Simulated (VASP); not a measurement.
# SrTiO3 (Pm-3m) in VASP: notebook

The runs below take SrTiO3 through single point, relaxation of cell and atoms, with PBEsol.

All numbers are computed with VASP 6.6.1; they aren't measurements. Logs are shortened: lines on timing, memory, paths and dates and some standing lists are left out, and cuts for length are marked.

**1. The cell of the first run**

Symmetry: Pm-3m, No. 221, cubic system. The conventional cell has a = 3.891 Å, b = 3.891 Å, c = 3.891 Å, α = 90.00°, β = 90.00°, γ = 90.00°. Within 3.6 Å of Sr (site symmetry m-3m) lie 12 O at 2.75 Å and 8 Ti at 3.37 Å. Within 2.6 Å of Ti (site symmetry m-3m) lie 6 O at 1.95 Å. Within 2.6 Å of O (site symmetry 4/mmm) lie 2 Ti at 1.95 Å.

**2. Single point, PBEsol**

File INCAR:

```
PREC = Accurate
ENCUT = 600
EDIFF = 1E-6
ISMEAR = -1
SIGMA = 0.02
LREAL = False
LASPH = True
NELM = 120
ALGO = Normal
ISIF = 2
LWAVE = False
LCHARG = False
GGA = PS
NBANDS = 28
GGA_COMPAT = False
```

File KPOINTS:

```
Automatic mesh
0
Gamma
  6 6 6
```

File POSCAR:

```
SrTiO3
1.0
    3.8911368804      0.0000000000      0.0000000000
    0.0000000000      3.8911368804      0.0000000000
    0.0000000000      0.0000000000      3.8911368804
Sr Ti O
1 1 3
Direct
    0.5000000000      0.5000000000      0.5000000000
    0.0000000000      0.0000000000      0.0000000000
    0.5000000000      0.0000000000      0.0000000000
    0.0000000000      0.5000000000      0.0000000000
    0.0000000000      0.0000000000      0.5000000000
```

Potentials or basis: VASP PAW PBE potentials, release 64 (Sr_sv, Ti_sv, O).

On the command line:

```console
> cat potpaw_PBE.64/Sr_sv/POTCAR potpaw_PBE.64/Ti_sv/POTCAR potpaw_PBE.64/O/POTCAR > POTCAR
> mpirun -np 1 vasp_std > vasp.out
```

OUTCAR:

```text
PREC = Accurate
   ENCUT = 600
   EDIFF = 1E-6
   ISMEAR = -1
   LREAL = False
   LASPH = True
   NELM = 120
   ISIF = 2
   GGA = PS

 ion  position               nearest neighbor table
   1  0.500  0.500  0.500-   3 2.75   4 2.75   5 2.75   3 2.75   4 2.75   3 2.75   5 2.75   3 2.75
                             4 2.75   5 2.75   4 2.75   5 2.75   2 3.37   2 3.37   2 3.37   2 3.37
   2  0.000  0.000  0.000-   3 1.95   4 1.95   5 1.95   5 1.95   4 1.95   3 1.95   1 3.37   1 3.37
                             1 3.37   1 3.37   1 3.37   1 3.37   1 3.37   1 3.37
   3  0.500  0.000  0.000-   2 1.95   2 1.95   1 2.75   1 2.75   1 2.75   1 2.75
   4  0.000  0.500  0.000-   2 1.95   2 1.95   1 2.75   1 2.75   1 2.75   1 2.75
   5  0.000  0.000  0.500-   2 1.95   2 1.95   1 2.75   1 2.75   1 2.75   1 2.75

  LATTYP: Found a simple cubic cell.
 ALAT       =     3.8911368804

  Lattice vectors:

 A1 = (   3.8911368804,   0.0000000000,   0.0000000000)
 A2 = (   0.0000000000,   3.8911368804,   0.0000000000)
 A3 = (   0.0000000000,   0.0000000000,   3.8911368804)

Analysis of symmetry for initial positions (statically):
=====================================================================
 Subroutine PRICEL returns:
 Original cell was already a primitive cell.

 Routine SETGRP: Setting up the symmetry group for a
 simple cubic supercell.

 Subroutine GETGRP returns: Found 48 space group operations
 (whereof 48 operations were pure point group operations)
 out of a pool of 48 trial point group operations.

The static configuration has the point symmetry O_h .

Analysis of symmetry for dynamics (positions and initial velocities):
=====================================================================
 Subroutine PRICEL returns:
 Original cell was already a primitive cell.

 Routine SETGRP: Setting up the symmetry group for a
 simple cubic supercell.

 Subroutine GETGRP returns: Found 48 space group operations
 (whereof 48 operations were pure point group operations)
 out of a pool of 48 trial point group operations.

The dynamic configuration has the point symmetry O_h .

 Subroutine INISYM returns: Found 48 space group operations
 (whereof 48 operations are pure point group operations),
 and found     1 'primitive' translations

----------------------------------------------------------------------------------------

                                     Primitive cell

  volume of cell :      58.9155

  direct lattice vectors                    reciprocal lattice vectors
     3.891136880  0.000000000  0.000000000     0.256994300  0.000000000  0.000000000
     0.000000000  3.891136880  0.000000000     0.000000000  0.256994300  0.000000000
     0.000000000  0.000000000  3.891136880     0.000000000  0.000000000  0.256994300

  length of vectors
     3.891136880  3.891136880  3.891136880     0.256994300  0.256994300  0.256994300

  position of ions in fractional coordinates (direct lattice)
     0.500000000  0.500000000  0.500000000
     0.000000000  0.000000000  0.000000000
     0.500000000  0.000000000  0.000000000
     0.000000000  0.500000000  0.000000000
     0.000000000  0.000000000  0.500000000

  ion indices of the primitive-cell ions
   primitive index   ion index
                 1           1
                 2           2
                 3           3
                 4           4
                 5           5

----------------------------------------------------------------------------------------

 KPOINTS: Automatic mesh

Automatic generation of k-mesh.
 Grid dimensions read from file:
 generate k-points for:    6    6    6

 Generating k-lattice:

  Cartesian coordinates                     Fractional coordinates (reciprocal lattice)
     0.042832383  0.000000000  0.000000000     0.166666667  0.000000000  0.000000000
     0.000000000  0.042832383  0.000000000     0.000000000  0.166666667  0.000000000
     0.000000000  0.000000000  0.042832383     0.000000000  0.000000000  0.166666667

  Length of vectors
     0.042832383  0.042832383  0.042832383

  Shift w.r.t. Gamma in fractional coordinates (k-lattice)
     0.000000000  0.000000000  0.000000000

 Subroutine IBZKPT returns following result:
 ===========================================

 Found     20 irreducible k-points:

 Following reciprocal coordinates:
            Coordinates               Weight
  0.000000  0.000000  0.000000      1.000000
  0.166667  0.000000  0.000000      6.000000
  0.333333  0.000000  0.000000      6.000000
  0.500000  0.000000  0.000000      3.000000
  0.166667  0.166667  0.000000     12.000000
  0.333333  0.166667  0.000000     24.000000
[... 12 lines left out ...]
  0.500000  0.500000  0.333333      6.000000
  0.500000  0.500000  0.500000      1.000000
   k-points           NKPTS =     20   k-points in BZ     NKDIM =     20   number of bands    NBANDS=     28
   number of dos      NEDOS =    301   number of ions     NIONS =      5
   total plane-waves  NPLWV =  32768
   dimension x,y,z NGX =    32 NGY =   32 NGZ =   32
   dimension x,y,z NGXF=    64 NGYF=   64 NGZF=   64
   ions per type =               1   1   3
   NGX,Y,Z   is equivalent  to a cutoff of  13.67, 13.67, 13.67 a.u.
   NGXF,Y,Z  is equivalent  to a cutoff of  27.34, 27.34, 27.34 a.u.
 SYSTEM =  unknown system
   PREC   = accura    normal or accurate (medium, high low for compatibility)
   ISTART =      0    job   : 0-new  1-cont  2-samecut
   ICHARG =      2    charge: 1-file 2-atom 10-const
   ISPIN  =      1    spin polarized calculation?
   LNONCOLLINEAR =      F non collinear calculations
   LSORBIT =      F    spin-orbit coupling
   LASPH  =      T    aspherical Exc in radial PAW
   ENCUT  =  600.0 eV  44.10 Ry    6.64 a.u.   7.77  7.77  7.77*2*pi/ulx,y,z
   NELM   =    120;   NELMIN=  2; NELMDL= -5     # of ELM steps
   EDIFF  = 0.1E-05   stopping-criterion for ELM
   LREAL  =      F    real-space projection
[... 7 lines left out ...]
   TEBEG  =    0.0;   TEEND  =   0.0 temperature during run
   PSTRESS=    0.0 pullay stress
   NELECT =      40.0000    total number of electrons
   NUPDOWN=      -1.0000    fix difference up-down
   EMIN   =  10.00;   EMAX   =-10.00  energy-range for DOS
   EFERMI =   0.00;   METHOD = LEGACY
   ISMEAR =    -1;   SIGMA  =   0.02  broadening in eV -4-tet -1-fermi 0-gaus
   EFERMI_NEDOS =   21; number of points for ismear=-14 and -15
   IALGO  =     38    algorithm
   IMIX   =      4    mixing-type and parameters
     AMIX     =   0.40;   BMIX     =  1.00
     AMIX_MAG =   1.60;   BMIX_MAG =  1.00
  volume/ion in A,a.u.               =      11.78        79.52
  Fermi-wavevector in a.u.,A,eV,Ry     =   1.438859  2.719050 28.168359  2.070316
  Thomas-Fermi vector in A             =   2.557779
   LORBIT       =      0    0 simple, 1 ext, 2 COOP (PROOUT), +10 PAW based schemes
   GGA     = PS    functional components
   LHFCALC =     F    Hartree Fock is set to
   AEXX    =    0.0000 exact exchange contribution
   IVDW    =     0    specifies the selected vdW correction
   LEPSILON=     F    determine dielectric tensor
   LRPA    =     F    only Hartree local field effects (RPA)
 non-spin polarized calculation
  energy-cutoff  :      600.00
  volume of cell :       58.92
 maximum number of plane-waves:      1984
 NGX is ok and might be reduce to    32

 number of electron      39.9999983 magnetization

 Free energy of the ion-electron system (eV)
  ---------------------------------------------------
  ext. energy  EPLUGINS =         0.00000000
  ---------------------------------------------------
  free energy    TOTEN  =       -42.02098829 eV

  energy without entropy =      -42.02098829  energy(sigma->0) =      -42.02098829

 E-fermi :   4.7280     XC(G=0): -11.5965

 val. band max:        4.1125206860   @ k =   0.5000   0.5000   0.5000
 cond. band min:       5.9315166231   @ k =   0.0000   0.0000   0.0000
 fundamental gap:      1.8189959372
 Fermi energy:         4.7280387774

 k-point     1 :       0.0000    0.0000    0.0000
  band No.  band energies     occupation
      1     -52.0458      2.00000
      2     -28.5002      2.00000
      3     -28.4153      2.00000
      4     -28.4153      2.00000
      5     -28.4153      2.00000
      6     -13.2864      2.00000
[... 20 lines left out ...]
     27       9.4017      0.00000
     28      10.2265      0.00000

 k-point     2 :       0.1667    0.0000    0.0000
  band No.  band energies     occupation
      1     -52.0453      2.00000
      2     -28.5324      2.00000
      3     -28.4145      2.00000
      4     -28.4145      2.00000
      5     -28.3958      2.00000
      6     -13.3065      2.00000
[... 20 lines left out ...]
     27       9.8906      0.00000
     28      10.8893      0.00000

 k-point     3 :       0.3333    0.0000    0.0000
  band No.  band energies     occupation
      1     -52.0445      2.00000
      2     -28.5829      2.00000
      3     -28.4129      2.00000
      4     -28.4129      2.00000
      5     -28.3703      2.00000
      6     -13.4374      2.00000
[... 20 lines left out ...]
     27      10.9073      0.00000
     28      12.2143      0.00000

 k-point     4 :       0.5000    0.0000    0.0000
  band No.  band energies     occupation
      1     -52.0441      2.00000
      2     -28.6055      2.00000
      3     -28.4121      2.00000
      4     -28.4121      2.00000
      5     -28.3600      2.00000
      6     -13.5230      2.00000
[... 454 lines left out ...]
     27      12.0090      0.00000
     28      12.3747      0.00000

 k-point    19 :       0.5000    0.5000    0.3333
  band No.  band energies     occupation
      1     -52.0412      2.00000
      2     -28.4867      2.00000
      3     -28.4867      2.00000
      4     -28.4667      2.00000
      5     -28.4385      2.00000
      6     -12.0844      2.00000
[... 20 lines left out ...]
     27      12.0904      0.00000
     28      12.6608      0.00000

 k-point    20 :       0.5000    0.5000    0.5000
  band No.  band energies     occupation
      1     -52.0407      2.00000
      2     -28.4857      2.00000
      3     -28.4857      2.00000
      4     -28.4857      2.00000
      5     -28.4334      2.00000
      6     -11.8873      2.00000
[... 20 lines left out ...]
     27      12.6610      0.00000
     28      12.6610      0.00000

------------------------ aborting loop because EDIFF is reached ----------------------------------------

  FORCE on cell =-STRESS in cart. coord.  units (eV):
  Direction    XX          YY          ZZ          XY          YZ          ZX
  --------------------------------------------------------------------------------------
  -------------------------------------------------------------------------------------
  Total        0.1860792      0.1860792      0.1860792     -0.0000000      0.0000000     -0.0000000
  in kB        5.0603297      5.0603297      5.0603297     -0.0000000      0.0000000     -0.0000000
  external PRESSURE =       5.0603297 kB  Pullay stress =       0.0000000 kB

 VOLUME and BASIS-vectors are now :
 -----------------------------------------------------------------------------
  energy-cutoff  :      600.00
  volume of cell :       58.92
      direct lattice vectors                 reciprocal lattice vectors
     3.891136880  0.000000000  0.000000000     0.256994300  0.000000000  0.000000000
     0.000000000  3.891136880  0.000000000     0.000000000  0.256994300  0.000000000
     0.000000000  0.000000000  3.891136880     0.000000000  0.000000000  0.256994300

 POSITION                                       TOTAL-FORCE (eV/Angst)
 -----------------------------------------------------------------------------------
      1.94557      1.94557      1.94557         0.000000      0.000000      0.000000
      0.00000      0.00000      0.00000         0.000000      0.000000      0.000000
      1.94557      0.00000      0.00000         0.000000      0.000000      0.000000
      0.00000      1.94557      0.00000         0.000000      0.000000      0.000000
      0.00000      0.00000      1.94557         0.000000      0.000000      0.000000
 -----------------------------------------------------------------------------------
    total drift:                                0.000000      0.000000     -0.000000

  FREE ENERGIE OF THE ION-ELECTRON SYSTEM (eV)
  ---------------------------------------------------
  free  energy   TOTEN  =       -42.0209882949 eV

  energy  without entropy=      -42.0209882949  energy(sigma->0) =      -42.02098829
```

Wall time 24 s (1 thread of Intel Xeon (Emerald Rapids), shared host); peak memory 0.2 GiB.

What came out:

```
Free energy            : -42.0210 eV
Pressure               : 0.5 GPa
Band gap on the k mesh : 1.82 eV (least direct gap 2.17 eV)
```

Caveat: the PAW data sets were made with another functional, which shifts forces and pressure a little. A k mesh can miss the band edges.

**3. Single point, PBEsol**

This run uses another cell than the first one, of 12.15 Å³/atom.

File INCAR:

```
SYSTEM = SrTiO3
  ALGO = Normal
  EDIFF = 1E-6
  ENCUT = 600
  GGA = PS
  GGA_COMPAT = .FALSE.
  ISIF = 2
  ISMEAR = -1
  LASPH = .TRUE.
  LCHARG = .FALSE.
  LREAL = .FALSE.
  LWAVE = .FALSE.
  NBANDS = 28
  NELM = 120
  PREC = Accurate
  SIGMA = 0.02
```

File KPOINTS:

```
k-points
0
G
  6 6 6
  0 0 0
```

POSCAR: that of step 2 with these lines changed.

```diff
@@ -2,5 +2,5 @@
 1.0
-    3.8911368804      0.0000000000      0.0000000000
-    0.0000000000      3.8911368804      0.0000000000
-    0.0000000000      0.0000000000      3.8911368804
+    3.9311435352      0.0000000000      0.0000000000
+    0.0000000000      3.9311435352      0.0000000000
+    0.0000000000      0.0000000000      3.9311435352
 Sr Ti O
```

Potentials or basis: VASP PAW PBE potentials, release 64 (Sr_sv, Ti_sv, O).

On the command line:

```console
> cat potpaw_PBE.64/Sr_sv/POTCAR potpaw_PBE.64/Ti_sv/POTCAR potpaw_PBE.64/O/POTCAR > POTCAR
> mpirun -np 1 vasp_std > vasp.out
```

Wall time 27 s (1 thread of Intel Xeon 8481C, shared host); peak memory 0.2 GiB.

The run converged. Its results:

- Free energy: -41.9992 eV
- Pressure: -4.9 GPa
- Band gap on the k mesh: 1.77 eV (least direct gap 2.14 eV)

Levels at points of the mesh, in eV from the valence-band top:
```
           k point  band 17  band 18  band 19  band 20  band 21  band 22  band 23  band 24
(0.00, 0.00, 0.00)    -1.15    -0.37    -0.37    -0.37     1.77     1.77     1.77     4.19
(0.50, 0.00, 0.00)    -2.34    -1.97    -0.74    -0.74     1.93     3.68     3.68     4.21
(0.50, 0.50, 0.00)    -1.76    -1.57    -1.57    -0.09     3.68     3.68     4.12     5.14
(0.50, 0.50, 0.50)    -3.72     0.00     0.00     0.00     4.34     4.34     4.34     6.79
```

Caveat: the cell stands under tension; the PAW data sets were made with another functional, which shifts forces and pressure a little. A k mesh can miss the band edges.

[end of part 1 of 2]
